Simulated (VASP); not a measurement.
Ag3OF, 5 atoms in the cell. It takes space group Pm-3m (No. 221, cubic). Conventional cell: a = 4.452 Å, b = 4.452 Å, c = 4.452 Å, α = 90.00°, β = 90.00°, γ = 90.00°. O (site symmetry m-3m) has 12 Ag at 3.15 Å and 8 F at 3.86 Å within 4.1 Å. Within 2.9 Å of F (site symmetry m-3m) lie 6 Ag at 2.23 Å. Within 2.9 Å of Ag (site symmetry 4/mmm) lie 2 F at 2.23 Å. 

* Program: VASP 6.6.1
* Task: single point
* Functional: LDA
* Potentials or basis: VASP PAW LDA potentials, release 64 (O, F, Ag)
* Cutoff: 600 eV
* k mesh: 4 × 4 × 4
* Occupations: gaussian, width 0.05 eV
* Spin: no spin polarisation
* Dipole correction: no
* Further INCAR settings: ALGO = Normal; EDIFF = 1e-06; NBANDS = 31

Potentials or basis: VASP PAW LDA potentials, release 64 (O, F, Ag).

Run with:

```bash
$ cat potpaw_LDA.64/O/POTCAR potpaw_LDA.64/F/POTCAR potpaw_LDA.64/Ag/POTCAR > POTCAR
$ mpirun -np 1 vasp_std > vasp.out
```

Hardware: 1 thread of Intel Xeon 8481C, with other jobs on the host.

Question: Estimate the wall time of this run.

Answer: Wall time 31 s on 1 thread of Intel Xeon 8481C, on a shared host, peak memory 0.18 GiB. Counts: scf iterations 15, k points 10.
